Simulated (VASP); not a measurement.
# Al15N15O (a cell with a defect) in VASP: notebook

The runs below take Al15N15O (a cell with a defect) through single point, with PBE, r2SCAN.

All numbers are computed with VASP 6.6.1; they aren't measurements. Logs are shortened: lines on timing, memory, paths and dates and some standing lists are left out, and cuts for length are marked.

### 1 The cell of the first run

The cell holds a defect, 31 atoms: a = 6.260 Å, b = 6.260 Å, c = 10.035 Å, α = 90.00°, β = 90.00°, γ = 120.00°.

### 2 Single point, PBE, collinear spin

INCAR

```
PREC = Accurate
ENCUT = 520
EDIFF = 1E-7
ISMEAR = 0
SIGMA = 0.01
LREAL = Auto
LASPH = T
NELM = 150
ALGO = Normal
ISIF = 2
LWAVE = F
LCHARG = F
ISPIN = 2
MAGMOM = 0 0 0 0 0 0 0 0 0 0 0 0 0 0 0 0.03 0.03 0.05 0.55 0.33 0.01 0.06 0 0.36 0.01 0.06 0 0.01 0 0 0.01
LORBIT = 11
NUPDOWN = 2.0
GGA = PE
NBANDS = 88
```

KPOINTS

```
Automatic mesh
0
Gamma
  1 1 1
  0.25 0.25 0.25
```

POSCAR

```
Al15N15O
1.0
    6.2595139128      0.0000000578      0.0000000000
   -3.1297570064      5.4208980350      0.0000000000
    0.0000000000      0.0000000000     10.0348065929
Al O N
15 1 15
Direct
    0.3339123795      0.1683018025      0.2517760681
    0.3369962463      0.1662624925      0.7511146112
    0.1673217804      0.3356418593      1.0004185739
    0.3394946221      0.6696261860      0.2519266031
    0.1714819036      0.8354260705      0.4981343096
    0.3385648692      0.6758112882      0.7479443652
    0.1674906643      0.8345954502      1.0013803480
    0.8319788318      0.1623902215      0.2511249460
    0.6666813861      0.3312279981      0.4981366181
    0.8279957865      0.1650328994      0.7479241860
    0.6678430960      0.3355040973      1.0012595438
    0.8356523273      0.6668119480      0.2488670953
    0.6723335759      0.8280449870      0.5026429229
    0.8362514021      0.6673505895      0.7499191331
    0.6692843362      0.8336600688      0.9985635055
    0.3421019599      0.1605606561      0.4355078944
    0.1686986783      0.3329767961      0.1919601994
    0.3333924827      0.1690216681      0.9410079291
    0.1691380412      0.3353294900      0.7131641158
    0.3604773803      0.7074748613      0.4355281913
    0.1705840326      0.8346176374      0.1902835406
    0.3338025482      0.6706717128      0.9394790556
    0.1701864340      0.8372068043      0.6875606985
    0.7918554252      0.1394290798      0.4347417453
    0.6675407753      0.3320620738      0.1900639439
    0.8320667495      0.1694248868      0.9393481078
    0.6663166272      0.3331140239      0.6874519800
    0.8374463252      0.6648825438      0.4391098873
    0.6712807745      0.8302606496      0.1859020815
    0.8350366376      0.6680176348      0.9388764105
    0.6713684472      0.8323485134      0.6923063341
```

Potentials or basis: VASP PAW PBE potentials, release 64 (Al, O, N).

On the command line:

```
$ cat potpaw_PBE.64/Al/POTCAR potpaw_PBE.64/O/POTCAR potpaw_PBE.64/N/POTCAR > POTCAR
$ mpirun -np 1 vasp_std > vasp.out
```

OUTCAR:

```text
PREC = Accurate
   ENCUT = 520
   EDIFF = 1E-7
   ISMEAR = 0
   LREAL = Auto
   LASPH = T
   NELM = 150
   ISIF = 2
   ISPIN = 2
   LORBIT = 11
   NUPDOWN = 2.0
   GGA = PE

 ion  position               nearest neighbor table
   1  0.334  0.168  0.252-  16 1.85  17 1.89  21 1.91  25 1.91   9 3.06   5 3.06   7 3.10  11 3.10
                             3 3.10   4 3.12   8 3.12  12 3.13  12 3.13   8 3.14   4 3.14
   2  0.337  0.166  0.751-  19 1.87  23 1.89  27 1.90  18 1.91   6 3.08  10 3.08  11 3.09   7 3.09
                             3 3.10   9 3.10   5 3.11  14 3.13  14 3.13  10 3.18   6 3.18
   3  0.167  0.336  0.000-  18 1.90  22 1.92  26 1.92  17 1.92   8 3.10   2 3.10   1 3.10   4 3.11
                             7 3.12  11 3.13  15 3.13  15 3.13  10 3.13  11 3.13   6 3.13   7 3.14
   4  0.339  0.670  0.252-  20 1.85  21 1.91  29 1.92  17 1.92   5 3.06   8 3.08  13 3.10   3 3.11
                             7 3.11  15 3.11  12 3.11   1 3.12   1 3.14  12 3.15   8 3.18
   5  0.171  0.835  0.498-  20 1.84  16 1.87  23 1.90  28 1.91   1 3.06   4 3.06   6 3.07  12 3.09
                             9 3.10  13 3.10   2 3.11  14 3.11   9 3.16  13 3.16
   6  0.339  0.676  0.748-  19 1.88  23 1.89  31 1.89  22 1.92  13 3.06  10 3.06   5 3.07   2 3.08
                            15 3.09   7 3.11  14 3.12   3 3.13  14 3.14   2 3.18  10 3.20
   7  0.167  0.835  0.001-  22 1.89  21 1.90  30 1.91  18 1.91  12 3.07   2 3.09   1 3.10  14 3.10
                             4 3.11   6 3.11  15 3.12   3 3.12  11 3.13  11 3.13   3 3.14  15 3.14
   8  0.832  0.162  0.251-  24 1.86  25 1.91  29 1.92  17 1.92   9 3.07   4 3.08  15 3.10  11 3.10
                             3 3.10  13 3.11  12 3.11   1 3.12   1 3.14  12 3.15   4 3.18
   9  0.667  0.331  0.498-  24 1.84  16 1.87  27 1.90  28 1.90   1 3.06   8 3.07  10 3.07  13 3.09
[... 15 lines left out ...]
  18  0.333  0.169  0.941-   3 1.90   2 1.91  11 1.91   7 1.91
  19  0.169  0.335  0.713-   2 1.87   6 1.88  10 1.88
  20  0.360  0.707  0.436-  13 1.83   5 1.84   4 1.85
  21  0.171  0.835  0.190-   7 1.90  12 1.91   1 1.91   4 1.91
  22  0.334  0.671  0.939-   7 1.89  15 1.91   3 1.92   6 1.92
  23  0.170  0.837  0.688-   6 1.89   2 1.89   5 1.90  14 1.92
  24  0.792  0.139  0.435-  13 1.83   9 1.84   8 1.86
  25  0.668  0.332  0.190-  11 1.89  12 1.91   1 1.91   8 1.91
  26  0.832  0.169  0.939-  11 1.90  15 1.91   3 1.92  10 1.92
  27  0.666  0.333  0.687-  10 1.89   2 1.90   9 1.90  14 1.92
  28  0.837  0.665  0.439-  13 1.89   9 1.90   5 1.91  12 1.91
  29  0.671  0.830  0.186-  15 1.88  12 1.89   8 1.92   4 1.92
  30  0.835  0.668  0.939-  15 1.89  14 1.90  11 1.91   7 1.91
  31  0.671  0.832  0.692-  14 1.88  10 1.89   6 1.89  13 1.90

  LATTYP: Found a hexagonal cell.
 ALAT       =     6.2595139128
 C/A-ratio  =     1.6031287306

  Lattice vectors:

 A1 = (   6.2595139128,   0.0000000578,   0.0000000000)
 A2 = (  -3.1297570064,   5.4208980350,   0.0000000000)
 A3 = (   0.0000000000,   0.0000000000,  10.0348065929)

Analysis of symmetry for initial positions (statically):
[... 226 lines left out ...]

 E-fermi :   5.6375     XC(G=0): -10.6017

 val. band max:        5.6047236297   @ k =   0.5000  -0.2500   0.2500
 cond. band min:       5.9156560650   @ k =  -0.2500  -0.2500   0.2500
 fundamental gap:      0.3109324353
 Fermi energy:         5.6621690085

 spin component 1

 k-point     1 :       0.2500    0.2500    0.2500
  band No.  band energies     occupation
      1     -12.4084      1.00000
      2      -9.1623      1.00000
      3      -8.7368      1.00000
      4      -8.5539      1.00000
      5      -8.5089      1.00000
      6      -8.1888      1.00000
[... 457 lines left out ...]
     74      12.3501      0.00000
     75      12.4572      0.00000
 Fermi energy:         5.6374615155

 spin component 2

 k-point     1 :       0.2500    0.2500    0.2500
  band No.  band energies     occupation
      1     -12.3678      1.00000
      2      -9.0765      1.00000
      3      -8.6478      1.00000
      4      -8.4765      1.00000
      5      -8.3900      1.00000
      6      -8.1392      1.00000
[... 457 lines left out ...]
     74      12.4198      0.00000
     75      12.5344      0.00000
 [bands above 75 left out]

------------------------ aborting loop because EDIFF is reached ----------------------------------------

  FORCE on cell =-STRESS in cart. coord.  units (eV):
  Direction    XX          YY          ZZ          XY          YZ          ZX
  --------------------------------------------------------------------------------------
  -------------------------------------------------------------------------------------
  Total        0.0826325     -3.2159856      5.5359813     -2.9075383      0.0182752      0.1674812
  in kB        0.3888129    -15.1322610     26.0485971    -13.6809159      0.0859908      0.7880538
  external PRESSURE =       3.7683830 kB  Pullay stress =       0.0000000 kB

 VOLUME and BASIS-vectors are now :
 -----------------------------------------------------------------------------
  energy-cutoff  :      520.00
  volume of cell :      340.50
      direct lattice vectors                 reciprocal lattice vectors
     6.259513913  0.000000058  0.000000000     0.159756813  0.092235641  0.000000000
    -3.129757006  5.420898035  0.000000000    -0.000000002  0.184471279  0.000000000
     0.000000000  0.000000000 10.034806593     0.000000000  0.000000000  0.099653141

 POSITION                                       TOTAL-FORCE (eV/Angst)
 -----------------------------------------------------------------------------------
      1.56339      0.91235      2.52652         0.072221     -0.036680     -0.023123
      1.58907      0.90129      7.53729         0.101619     -0.046966     -0.028493
     -0.00312      1.81948      0.00420        -0.128650      0.056402     -0.010242
      0.02930      3.62998      2.52803         0.057462     -0.170611     -0.168088
     -1.54129      4.52876      4.99868        -0.223216      0.156699      0.065457
      0.00413      3.66350      7.50548         0.097362     -0.141832      0.065079
[... 23 lines left out ...]
      3.13619      3.62126      9.42144         0.168807     -0.098974      0.010506
      1.59739      4.51208      6.94716        -0.164580      0.081430     -0.165945
 -----------------------------------------------------------------------------------
    total drift:                               -0.001008     -0.001349      0.009017

  FREE ENERGIE OF THE ION-ELECTRON SYSTEM (eV)
  ---------------------------------------------------
  free  energy   TOTEN  =      -229.5720897980 eV

  energy  without entropy=     -229.5720897980  energy(sigma->0) =     -229.57208980

 total charge

# of ion       s       p       d       tot
------------------------------------------
    1        0.368   0.418   0.000   0.786
    2        0.377   0.441   0.000   0.818
    3        0.370   0.421   0.000   0.791
    4        0.374   0.432   0.000   0.805
    5        0.369   0.425   0.000   0.794
    6        0.375   0.436   0.000   0.812
[... 23 lines left out ...]
   30        1.230   2.615   0.000   3.844
   31        1.230   2.628   0.000   3.857
--------------------------------------------------
tot         25.691  48.857   0.000  74.548

 magnetization (x)

# of ion       s       p       d       tot
------------------------------------------
    1       -0.000   0.000   0.000   0.000
    2       -0.002  -0.003   0.000  -0.005
    3        0.001  -0.000   0.000   0.001
    4       -0.001  -0.001   0.000  -0.002
    5       -0.001  -0.001   0.000  -0.002
    6       -0.002  -0.004   0.000  -0.006
[... 23 lines left out ...]
   30       -0.000   0.000   0.000   0.000
   31       -0.000   0.002   0.000   0.002
--------------------------------------------------
tot          0.028   1.303   0.000   1.331
```

OSZICAR:

```text
N       E                     dE             d eps       ncg     rms          rms(c)
DAV:   1     0.543031691399E+03    0.54303E+03   -0.58669E+04  2112   0.129E+03
DAV:   2    -0.207227716304E+03   -0.75026E+03   -0.72246E+03  2672   0.267E+02
DAV:   3    -0.261642665594E+03   -0.54415E+02   -0.53976E+02  2592   0.755E+01
[... 12 lines left out ...]
DAV:  16    -0.229572088580E+03   -0.46521E-05   -0.37388E-05  2904   0.180E-02    0.110E-02
DAV:  17    -0.229572089204E+03   -0.62440E-06   -0.89447E-06  2344   0.110E-02    0.468E-03
DAV:  18    -0.229572089587E+03   -0.38264E-06   -0.24429E-06  2656   0.478E-03    0.218E-03
DAV:  19    -0.229572089749E+03   -0.16226E-06   -0.31433E-07  1936   0.231E-03    0.123E-03
DAV:  20    -0.229572089798E+03   -0.48616E-07   -0.13495E-07  1736   0.149E-03
   1 F= -.22957209E+03 E0= -.22957209E+03  d E =-.565906E-16  mag=     2.0000
```

stdout:

```text
POSCAR found type information on POSCAR AlO N
 POSCAR found :  3 types and      31 ions
 scaLAPACK will be used
 LDA part: xc-table for (Slater+PW92), standard interpolation
 POSCAR, INCAR and KPOINTS ok, starting setup
 FFT: planning ... GRIDC
 FFT: planning ... GRID_SOFT
 FFT: planning ... GRID
 WAVECAR not read
 entering main loop
```

It took 11 min on 1 thread of AMD EPYC 9R45 (Zen 5), shared host; peak memory 0.66 GiB.

What came out:

* Free energy: -229.5721 eV
* Pressure: 0.4 GPa
* Largest force: 0.349 eV/Å
* Net moment: 2.00 μB per cell
* Site moments: Al +0.00, -0.01, -0.00 (each value once); O +0.03; N +0.01, +0.04, +0.47, +0.34, +0.00, +0.35 (each value once) μB
* Valence electrons inside the program's atomic spheres: Al 0.79, 0.82, 0.81, 0.84, 0.80 (each value once); O 5.11; N 3.83, 3.73, 3.78, 3.84, 3.85, 3.77, 3.86 (each value once)

Forces on the atoms (eV/Å):
```
Al   0.072 -0.037 -0.023
Al   0.102 -0.047 -0.028
Al  -0.129  0.056 -0.010
Al   0.057 -0.171 -0.168
Al  -0.223  0.157  0.065
Al   0.097 -0.142  0.065
Al  -0.075  0.070 -0.020
Al   0.167  0.026 -0.115
Al  -0.181  0.068  0.043
Al   0.179  0.000  0.049
Al  -0.083  0.027 -0.027
Al   0.131 -0.078  0.013
Al   0.175 -0.059  0.244
Al   0.127 -0.093  0.008
Al  -0.141  0.084 -0.046
O    0.222 -0.158  0.016
N   -0.185  0.126  0.004
N    0.192 -0.099 -0.007
N   -0.221  0.080 -0.111
N   -0.081 -0.307 -0.022
N   -0.168  0.067  0.044
N    0.146 -0.072  0.002
N   -0.144  0.081  0.026
N    0.205  0.282  0.009
N   -0.138  0.100  0.049
N    0.160 -0.107  0.030
N   -0.153  0.091  0.045
N    0.064 -0.039 -0.032
N   -0.179  0.114  0.052
N    0.169 -0.099  0.011
N   -0.165  0.081 -0.166
```

Caveat: the k points lie up to 0.58 Å⁻¹ apart; the total moment is fixed, so each spin has its own Fermi level and the state may be an excited one.

### 3 Single point, r2SCAN, collinear spin

POSCAR

```
Al15N15O
1.0
    6.2595139128      0.0000000578      0.0000000000
   -3.1297570064      5.4208980350      0.0000000000
    0.0000000000      0.0000000000     10.0348065929
Al O N
15 1 15
Direct
    0.3329488947      0.1674328933      0.2522640480
    0.3287629836      0.1712145416      0.7486265185
    0.1646385985      0.3352904917      0.9978082713
    0.3360141771      0.6666932551      0.2544204827
    0.1691601987      0.8324239754      0.4994491601
    0.3300127175      0.6653614638      0.7467072548
    0.1664138987      0.8351848181      1.0012378006
    0.8330986320      0.1641516285      0.2543819965
    0.6673700674      0.3304450010      0.4994394873
    0.8347143164      0.1700032272      0.7467638790
    0.6647801653      0.3337025127      1.0012861406
    0.8333313193      0.6669881168      0.2503624886
    0.6679116761      0.8318309315      0.5033739700
    0.8324524608      0.6676022811      0.7496321035
    0.6652682389      0.8347848863      0.9990941715
    0.3435809744      0.1566612540      0.4340190927
    0.1680885237      0.3320920374      0.1908152100
    0.3314353097      0.1682107236      0.9413034893
    0.1651021979      0.3350721507      0.7041628271
    0.3536830807      0.7002324813      0.4373866036
    0.1680071557      0.8333513273      0.1908837990
    0.3313139362      0.6719635218      0.9406680014
    0.1672761522      0.8371670734      0.6887553340
    0.7987249189      0.1454107593      0.4371142623
    0.6673000773      0.3328005910      0.1908190412
    0.8279326799      0.1687319694      0.9407675446
    0.6631253417      0.3328582842      0.6887963379
    0.8338896307      0.6660061756      0.4399942237
    0.6692348649      0.8308488398      0.1873099712
    0.8318244775      0.6682198841      0.9398842078
    0.6673576884      0.8325804378      0.6936233154
```

INCAR.step1

```
PREC = Accurate
ENCUT = 520
ISMEAR = -1
SIGMA = 0.01
LREAL = Auto
LASPH = True
NELM = 150
ISPIN = 2
MAGMOM = 0 0 0 0 0 0 0 0 0 0 0 0 0 0 0 0 0.01 0.01 0.18 0.29 0 0.01 0 0.28 0 0.01 0 0.01 0 0 0
NUPDOWN = 1.0
NELECT = 127.0
NBANDS = 88
GGA = PE
ALGO = Normal
EDIFF = 1E-4
LWAVE = True
LCHARG = False
```

INCAR.step2

```
PREC = Accurate
ENCUT = 520
EDIFF = 1E-6
ISMEAR = -1
SIGMA = 0.01
LREAL = Auto
LASPH = True
NELM = 150
ALGO = Normal
ISIF = 2
LWAVE = False
LCHARG = False
ISPIN = 2
MAGMOM = 0 0 0 0 0 0 0 0 0 0 0 0 0 0 0 0 0.01 0.01 0.18 0.29 0 0.01 0 0.28 0 0.01 0 0.01 0 0 0
LORBIT = 11
NUPDOWN = 1.0
METAGGA = R2SCAN
LMIXTAU = True
NELECT = 127.0
NBANDS = 88
ISTART = 1
```

KPOINTS is that of step 2.

Potentials or basis: VASP PAW PBE potentials, release 64 (Al, O, N).

On the command line:

```
$ cat potpaw_PBE.64/Al/POTCAR potpaw_PBE.64/O/POTCAR potpaw_PBE.64/N/POTCAR > POTCAR
$ cp INCAR.step1 INCAR
$ mpirun -np 1 vasp_std > vasp.out
$ cp INCAR.step2 INCAR
$ mpirun -np 1 vasp_std > vasp.out
```

Run time: 23 min. Hardware: 1 thread of AMD EPYC 9R45 (Zen 5), shared host; peak memory 0.77 GiB.

The run converged. Its results:

* Free energy: -289.5273 eV
* Largest force: 0.500 eV/Å
* Net moment: 1.00 μB per cell
* Site moments: Al +0.00, -0.00, -0.01 (each value once); O +0.00; N +0.01, +0.11, +0.29, +0.00, -0.00 (each value once) μB
* Valence electrons inside the program's atomic spheres: Al 0.80, 0.83, 0.82, 0.85 (each value once); O 5.16; N 3.86, 3.88, 3.84, 3.83, 3.89 (each value once)

Forces in eV/Å, atoms in the order of the input:
```
Al   0.084 -0.046 -0.003
Al  -0.133  0.089  0.002
Al  -0.113  0.068 -0.202
Al   0.097 -0.044 -0.217
Al  -0.246  0.251  0.168
Al   0.107 -0.380  0.062
Al  -0.059  0.099 -0.072
Al   0.119 -0.069 -0.233
Al  -0.330  0.112  0.175
Al   0.386  0.098  0.059
Al  -0.122 -0.002 -0.090
Al   0.106 -0.043 -0.030
Al   0.171 -0.118  0.331
Al   0.138 -0.078  0.002
Al  -0.172  0.095 -0.055
O    0.411 -0.259 -0.120
N   -0.210  0.110  0.135
N    0.261 -0.126  0.149
N   -0.190  0.097  0.208
N    0.046  0.052 -0.219
N   -0.173  0.063  0.090
N    0.196 -0.046  0.109
N   -0.145  0.049 -0.031
N   -0.016 -0.028 -0.197
N   -0.165  0.078  0.096
N    0.145 -0.150  0.096
N   -0.133  0.087 -0.036
N    0.099 -0.065 -0.083
N   -0.160  0.094  0.102
N    0.181 -0.104  0.032
N   -0.180  0.113 -0.230
```

Caveat: the k points lie up to 0.58 Å⁻¹ apart; the cell carries a net charge on a neutralising background, which shifts energy and pressure; the cell is charged against a uniform background, so pressure and absolute levels hang on convention; the PAW data sets were made with another functional, which shifts forces and pressure a little; the total moment is fixed, so each spin has its own Fermi level and the state may be an excited one.

(Part 1 of 2 ends here.)
